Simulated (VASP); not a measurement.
Write the native input for VASP 6.6.1 that does the following.

- Task: relaxation of cell and atoms
- Functional: PBE
- Potentials or basis: VASP PAW PBE potentials, release 64 (C)
- Cutoff: 600 eV
- k mesh: 16 × 16 × 16
- Occupations: gaussian, width 0.1 eV
- Spin: no spin polarisation
- Dipole correction: no
- Further INCAR settings: ALGO = Normal; EDIFF = 1e-06; IBRION = 2; EDIFFG = -0.025; NSW = 80; ISIF = 3

The structure of C lies in POSCAR:

```
C
1.0
   -1.9537573582      1.2830092630      3.2629794686
    1.9537573582     -1.2830092630      3.2629794686
    1.9537573582      1.2830092630     -3.2629794686
C
2
Direct
    0.2495199820      0.0000000000      0.2495199820
    0.7504800180      0.0000000000      0.7504800180
```

This cell differs from its parent crystal: atoms taken out.

These files were run (other wordings do the same):

INCAR

```
SYSTEM = C
PREC = Accurate ; ENCUT = 600
EDIFF = 1E-6 ; ISMEAR = 0
SIGMA = 0.1 ; LREAL = .False.
LASPH = .True. ; NELM = 80
ALGO = Normal ; ISIF = 3
LWAVE = .False. ; LCHARG = .False.
GGA = PE ; IBRION = 2
NSW = 80 ; EDIFFG = -0.025
```

KPOINTS

```
Automatic mesh
0
Gamma
  16 16 16
  0 0 0
```

Potentials or basis: VASP PAW PBE potentials, release 64 (C).

The run is started by

```console
$ cat potpaw_PBE.64/C/POTCAR > POTCAR
$ mpirun -np 1 vasp_std > vasp.out
```

Results of the run:

| Property | Result |
| --- | --- |
| Relaxed volume | 16.35 Å³/atom |
| Relaxed cell | a = 4.013 Å, b = 4.013 Å, c = 4.013 Å, α = 121.74°, β = 142.73°, γ = 71.22° |
| Space group after relaxing (to 0.1 Å) | Cmmm (No. 65) |
| Energy gained by relaxing | 0.0 meV/atom |
| Ionic steps | 3 |
| Pressure after relaxing | -0.1 GPa |
| Largest force after relaxing | 0.007 eV/Å |
| Band gap on the k mesh | zero (bands 4 and 5 overlap by 0.39 eV) |

Caveat: the cell differs from its parent crystal (atoms taken out); this functional lacks dispersion, which binds layers or chains, so the pressure and a relaxed spacing across them are unreliable.

It took 94 s on 1 thread of Intel(R) Xeon(R) 6975P-C (Granite Rapids), on a shared host, peak memory 0.3 GiB.
